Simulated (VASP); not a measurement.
# SiS2 (I-42d) in VASP: a series of runs, part 2 of 2

VASP 6.6.1.

### Step 3. Electric field gradients, PBE

File INCAR:

```
SYSTEM = SiS2
PREC = Accurate
ENCUT = 520
EDIFF = 1E-8
ISMEAR = -1
SIGMA = 0.03
LREAL = .False.
LASPH = .True.
NELM = 100
ALGO = Normal
ISIF = 2
LWAVE = .False.
LCHARG = .False.
GGA = PE
LEFG = .True.
NBANDS = 25
ISYM = 0
```

File KPOINTS:

```
Automatic mesh
0
Gamma
  5 5 6
  0 0 0
```

File POSCAR:

```
SiS2
1.0
   -2.7100000000      2.7100000000      4.3590000000
    2.7100000000     -2.7100000000      4.3590000000
    2.7100000000      2.7100000000     -4.3590000000
Si S
2 4
Direct
    0.0000000000      0.0000000000      0.0000000000
    0.7500000000      0.2500000000      0.5000000000
    0.3750000000      0.3522000000      0.4772000000
    0.6478000000      0.1250000000      0.0228000000
    0.8750000000      0.8978000000      0.5228000000
    0.1022000000      0.6250000000      0.9772000000
```

Potentials or basis: VASP PAW PBE potentials, release 64 (Si, S).

Command:

```bash
$ cat potpaw_PBE.64/Si/POTCAR potpaw_PBE.64/S/POTCAR > POTCAR
$ mpirun -np 1 vasp_std > vasp.out
```

OUTCAR:

```text
SYSTEM = SiS2
   PREC = Accurate
   ENCUT = 520
   EDIFF = 1E-8
   ISMEAR = -1
   LREAL = .False.
   LASPH = .True.
   NELM = 100
   ISIF = 2
   GGA = PE
   ISYM = 0

 ion  position               nearest neighbor table
   1  0.000  0.000  0.000-   3 2.13   4 2.13   5 2.13   6 2.13
   2  0.750  0.250  0.500-   3 2.13   4 2.13   5 2.13   6 2.13
   3  0.375  0.352  0.477-   1 2.13   2 2.13
   4  0.648  0.125  0.023-   1 2.13   2 2.13
   5  0.875  0.898  0.523-   1 2.13   2 2.13
   6  0.102  0.625  0.977-   1 2.13   2 2.13

IMPORTANT INFORMATION: All symmetrisations will be switched off!
NOSYMM: (Re-)initialisation of all symmetry stuff for point group C_1.

----------------------------------------------------------------------------------------

                                     Primitive cell

  volume of cell :     128.0517

  direct lattice vectors                    reciprocal lattice vectors
    -2.710000000  2.710000000  4.359000000     0.000000000  0.184501845  0.114705208
     2.710000000 -2.710000000  4.359000000     0.184501845  0.000000000  0.114705208
     2.710000000  2.710000000 -4.359000000     0.184501845  0.184501845  0.000000000

  length of vectors
     5.804229579  5.804229579  5.804229579     0.217251503  0.217251503  0.260925012

  position of ions in fractional coordinates (direct lattice)
     0.000000000  0.000000000  0.000000000
     0.750000000  0.250000000  0.500000000
     0.375000000  0.352200000  0.477200000
     0.647800000  0.125000000  0.022800000
     0.875000000  0.897800000  0.522800000
     0.102200000  0.625000000  0.977200000

[... 836 lines left out ...]
  -------------------------------------------------------------------------------------
  Total        2.6363014      2.6363015      2.2656036      0.0000972     -0.0000487     -0.0000501
  in kB       32.9852816     32.9852834     28.3471278      0.0012158     -0.0006094     -0.0006266
  external PRESSURE =      31.4392310 kB  Pullay stress =       0.0000000 kB

 VOLUME and BASIS-vectors are now :
 -----------------------------------------------------------------------------
  energy-cutoff  :      520.00
  volume of cell :      128.05
      direct lattice vectors                 reciprocal lattice vectors
    -2.710000000  2.710000000  4.359000000     0.000000000  0.184501845  0.114705208
     2.710000000 -2.710000000  4.359000000     0.184501845  0.000000000  0.114705208
     2.710000000  2.710000000 -4.359000000     0.184501845  0.184501845  0.000000000

 POSITION                                       TOTAL-FORCE (eV/Angst)
 -----------------------------------------------------------------------------------
      0.00000      0.00000      0.00000         0.000002      0.000003     -0.000005
      0.00000      2.71000      2.17950         0.000003      0.000002     -0.000005
      1.23142      1.35500      1.08975         0.193315      0.000015      0.000000
     -1.35500      1.47858      3.26925        -0.000019     -0.193317      0.000005
      1.47858      1.35500      5.44875        -0.193317     -0.000019      0.000005
      4.06500      1.23142     -1.08975         0.000015      0.193315      0.000000
 -----------------------------------------------------------------------------------
    total drift:                               -0.000000      0.000001      0.000000

  FREE ENERGIE OF THE ION-ELECTRON SYSTEM (eV)
  ---------------------------------------------------
  free  energy   TOTEN  =       -31.0587113864 eV

  energy  without entropy=      -31.0587113864  energy(sigma->0) =      -31.05871139

 Electric field gradients (V/A^2)
---------------------------------------------------------------------
 ion       V_xx      V_yy      V_zz      V_xy      V_xz      V_yz
---------------------------------------------------------------------
   1      -3.790    -3.791     7.581     0.000    -0.000     0.000
   2      -3.791    -3.790     7.581     0.000     0.000    -0.000
   3      12.170    23.451   -35.621     0.000    -0.001   121.518
   4      23.451    12.171   -35.621    -0.000  -121.519     0.000
   5      12.171    23.451   -35.621    -0.000     0.000  -121.519
   6      23.451    12.170   -35.621     0.000   121.518    -0.001
---------------------------------------------------------------------

 Electric field gradients after diagonalization (V/A^2)
 (convention: |V_zz| > |V_xx| > |V_yy|)
----------------------------------------------------------------------
 ion       V_xx      V_yy      V_zz     asymmetry (V_yy - V_xx)/ V_zz
----------------------------------------------------------------------
   1      -3.791    -3.790     7.581       0.000
   2      -3.791    -3.790     7.581       0.000
   3     118.971    12.170  -131.142       0.814
   4     118.972    12.171  -131.143       0.814
   5     118.972    12.171  -131.143       0.814
   6     118.971    12.170  -131.142       0.814
----------------------------------------------------------------------

           NMR quadrupolar parameters

 Cq : quadrupolar parameter    Cq=e*Q*V_zz/h
 eta: asymmetry parameters     (V_yy - V_xx)/ V_zz
 Q  : nuclear electric quadrupole moment in mb (millibarn)
----------------------------------------------------------------------
 ion       Cq(MHz)       eta       Q (mb)
----------------------------------------------------------------------
   1       0.018       0.000       1.000
   2       0.018       0.000       1.000
   3      -0.317       0.814       1.000
   4      -0.317       0.814       1.000
   5      -0.317       0.814       1.000
   6      -0.317       0.814       1.000
----------------------------------------------------------------------
```

Run time: 4.8 min. Hardware: 1 thread of AMD EPYC 9R45 (Zen 5), shared host; peak memory 0.39 GiB.

What came out:

- Free energy: -31.0587 eV
- Pressure: 3.1 GPa
- Largest force: 0.193 eV/Å
- Band gap on the k mesh: 3.04 eV, indirect (least direct gap 3.11 eV)

Forces in eV/Å, atoms in the order of the input:
```
Si   0.000  0.000  0.000
Si   0.000  0.000  0.000
S    0.193  0.000  0.000
S    0.000 -0.193  0.000
S   -0.193  0.000  0.000
S    0.000  0.193  0.000
```

Electric field gradients, principal values (V/Å²):
```csv
atom,least,middle,greatest (by size)
1 Si,-3.790,-3.791,7.581
2 Si,-3.790,-3.791,7.581
3 S,12.170,118.971,-131.142
4 S,12.171,118.972,-131.143
5 S,12.171,118.972,-131.143
6 S,12.170,118.971,-131.142
```

Caveat: without QUAD_EFG the Cq values of the log hold for a quadrupole moment of 1 mb, not for the nuclei.
